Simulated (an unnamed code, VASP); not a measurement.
Sc2Al in VASP and in the unnamed code

```
CELL_PARAMETERS angstrom
4.72963 0.00000 0.00000
-2.36481 4.09598 0.00000
0.00000 0.00000 6.38972
ATOMIC_POSITIONS crystal
Sc 0.00000 0.00000 0.00000
Sc 0.00000 0.00000 0.50000
Sc 0.33333 0.66667 0.75000
Sc 0.66667 0.33333 0.25000
Al 0.33333 0.66667 0.25000
Al 0.66667 0.33333 0.75000
```

Change from the starting cell: strain -0.025 along x and y, +0.050 along z, atoms carried along.

Alike in both runs: task single point; functional PBEsol; k mesh 12 × 12 × 8; occupations gaussian, width 0.15 eV; no spin polarisation.

|  | VASP | unnamed code |
| --- | --- | --- |
| version | VASP 6.6.1 | unnamed code |
| potentials or method | VASP PAW PBE potentials, release 64 (Sc_sv, Al) | scalar-relativistic, plane waves, PAW |
| plane-wave cutoff (eV) | 520 | 420 |
| valence electrons in the cell | 50 | 50 |

```csv
,VASP,unnamed code,unnamed code less VASP
gap on the k mesh at the Fermi level (eV),none,none,-
pressure (GPa),1.0,0.9,-0.10
"traceless stress, the component that is largest in VASP (GPa)",-5.91,-5.88,+0.029
```

VASP's potentials were made for PBE, not for PBEsol. A gap of «none» marks a metal or a gap that the smearing closes.

Run times:

|  | VASP | unnamed code |
| --- | --- | --- |
| wall time | not given | 9 s |
| run on | 1 core | 2 threads |
| processor | Intel Xeon Platinum 8559C (Emerald Rapids) | Intel Xeon Platinum 8259CL (Skylake/Cascade Lake) |
| launch command | `mpirun -np 1 vasp_std > vasp.out` | `dft run input.yaml --threads 2 --pin off --max-ram 5120MiB --backend cpu --events-out ev --progress --plain --runs-dir out` |

Each run was timed once on a host shared with other jobs, which can slow it. A run may also have computed things that aren't shown. The unnamed code was a development build.
